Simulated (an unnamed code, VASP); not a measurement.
**Two plane-wave programs on Fe2F**

```
CELL_PARAMETERS angstrom
4.61570 0.00000 0.00000
0.00000 4.75624 0.00000
0.00000 0.00000 3.10672
ATOMIC_POSITIONS crystal
Fe 0.22500 0.82500 0.50000
Fe 0.72500 0.67500 0.00000
Fe 0.77500 0.17500 0.50000
Fe 0.27500 0.32500 0.00000
F 0.50000 0.50000 0.50000
F 0.00000 0.00000 0.00000
```

Alike in both runs: task single point; functional PBE; k mesh 4 × 4 × 6; occupations gaussian, width 0.1 eV; collinear spin.

|  | VASP | unnamed code |
| --- | --- | --- |
| version | VASP 6.6.1 | unnamed code |
| potentials or method | VASP PAW PBE potentials, release 64 (Fe, F) | scalar-relativistic, plane waves, PAW |
| plane-wave cutoff (eV) | 520 | 420 |
| valence electrons in the cell | 46 | 78 |

VASP gave:

| Item | Value |
| --- | --- |
| gap on the k mesh at the Fermi level (eV) | none |
| pressure (GPa) | 18.0 |
| traceless stress, the component that is largest in VASP (GPa) | 4.76 |
| rms of the force components (eV/Å) | 0.349 |
| net moment per atom (μB) | 1.98 |
| size of the moment on the site where the two differ most (μB) | 2.95 |

**Question.** What did the unnamed code give for the same quantities?

**Answer.** gap on the k mesh at the Fermi level (eV): none; pressure (GPa): 17.8; traceless stress, the component that is largest in VASP (GPa): 4.90; rms of the force components (eV/Å): 0.353; net moment per atom (μB): 1.99; size of the moment on the site where the two differ most (μB): 2.78.

Site moments also hang on the region over which each program counts them. Atom by atom the forces differ by 0.006 eV/Å (rms over components). A gap of «none» marks a metal or a gap that the smearing closes. The functional is the same, so the differences come from potentials, cutoffs and numerics. VASP's potentials hold 46 valence electrons a cell and the unnamed code's 78, so a difference there can come from the potentials and not from the codes.

How long it took:

|  | VASP | unnamed code |
| --- | --- | --- |
| wall time | not given | 19 s |
| run on | 1 core | 1 thread |
| processor | Intel Xeon 8259CL | Arm Neoverse V2 |
| launch command | `mpirun -np 1 vasp_std > vasp.out` | `dft run input.yaml --threads 1 --pin off --max-ram 2560MiB --backend cpu --events-out ev --progress --plain --runs-dir out` |

Each run was timed once on a host shared with other jobs, which can slow it. A run may also have computed things that aren't shown. The unnamed code was a development build. These times show the scale of the cost.
